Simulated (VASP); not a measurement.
Input of a VASP 6.6.1 run:

POSCAR

```
Re
1.0
    2.7598270427      0.0000000000      0.0000000000
   -1.3799135213      2.3900803290      0.0000000000
    0.0000000000      0.0000000000      4.4572270928
Re
2
Direct
    0.3333333333      0.6666666667      0.2500000000
    0.6666666667      0.3333333333      0.7500000000
```

The input INCAR.step1:

```
PREC = Accurate
ENCUT = 660
ISMEAR = -1
SIGMA = 0.1
LREAL = F
LASPH = T
NELM = 120
NBANDS = 14
GGA = PE
ALGO = Normal
EDIFF = 1E-5
LWAVE = T
LCHARG = F
GGA_COMPAT = F
```

The input INCAR.step2:

```
PREC = Accurate
ENCUT = 660
EDIFF = 1E-6
ISMEAR = -1
SIGMA = 0.1
LREAL = F
LASPH = T
NELM = 120
ALGO = Normal
ISIF = 2
LWAVE = F
LCHARG = T
METAGGA = R2SCAN
LMIXTAU = T
LELF = T
LVHAR = T
NBANDS = 14
ISTART = 1
GGA_COMPAT = F
```

Contents of KPOINTS:

```
regular mesh
0
Gamma
  7 7 4
```

Potentials or basis: VASP PAW PBE potentials, release 64 (Re).

The run is started by

```sh
$ cat potpaw_PBE.64/Re/POTCAR > POTCAR
$ cp INCAR.step1 INCAR
$ mpirun -np 1 vasp_std > vasp.out
$ cp INCAR.step2 INCAR
$ mpirun -np 1 vasp_std > vasp.out
```

Q: Estimate the pressure.

A: -0.2 GPa.

Q: Estimate the band gap on the k mesh.

A: Zero (bands 7 and 8 overlap by 2.74 eV).

Stress tensor (GPa, compression positive):
```
-1.13  0.00  0.00
 0.00 -1.13  0.00
 0.00  0.00  1.75
```

Caveat: the k points lie up to 0.38 Å⁻¹ apart, too coarse for converged energies and pressures of a metal; the PAW data sets were made with another functional, which shifts forces and pressure a little; spin-orbit coupling is left out, which moves the levels of the heavy elements.

Time and hardware: the r2SCAN single point behind this (2 atoms in its input) took 60 s of wall time on one MPI rank of Intel Xeon 8481C. The host was shared with other jobs.
